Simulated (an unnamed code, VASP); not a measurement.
MoS2 in VASP and in the unnamed code

```
CELL_PARAMETERS angstrom
1.53990 0.85795 5.79705
-1.53990 0.85795 5.79705
0.00000 -1.71589 5.79705
ATOMIC_POSITIONS crystal
Mo 0.00000 0.00000 0.00000
S 0.77151 0.77151 0.73467
S 0.22849 0.22849 0.26533
```

Change from the starting cell: mode 7 frozen in at +0.066 Å, normal strain along y -0.0350.

Alike in both runs: task single point; functional PBEsol; dispersion D3(BJ); k mesh 15 × 15 × 15; occupations gaussian, width 0.15 eV; no spin polarisation.

|  | VASP | unnamed code |
| --- | --- | --- |
| version | VASP 6.6.1 | unnamed code |
| potentials or method | VASP PAW PBE potentials, release 64 (Mo_sv, S) | scalar-relativistic, plane waves, PAW |
| plane-wave cutoff (eV) | 520 | 420 |
| valence electrons in the cell | 26 | 26 |

The unnamed code gave:

* gap on the k mesh at the Fermi level (eV): none
* pressure (GPa): 7.1
* traceless stress, the component that is largest in VASP (GPa): -9.04
* rms of the force components (eV/Å): 0.486

Problem. What did VASP give for the same quantities?

Solution. gap on the k mesh at the Fermi level (eV): none; pressure (GPa): 7.1; traceless stress, the component that is largest in VASP (GPa): -9.00; rms of the force components (eV/Å): 0.483.

VASP's potentials were made for PBE, not for PBEsol, and the unnamed code warns of the same on its side. Atom by atom the forces differ by 0.004 eV/Å (rms over components). A gap of «none» marks a metal or a gap that the smearing closes.

Run times:

- unnamed code: 51 s of wall time on 2 threads of an Arm Neoverse N1, started by `dft run input.yaml --threads 2 --pin off --max-ram 4096MiB --backend cpu --events-out ev --progress --plain --runs-dir out`.

Each run was timed once on a host shared with other jobs, which can slow it. A run may also have computed things that aren't shown. The unnamed code was a development build. These times show the scale of the cost.
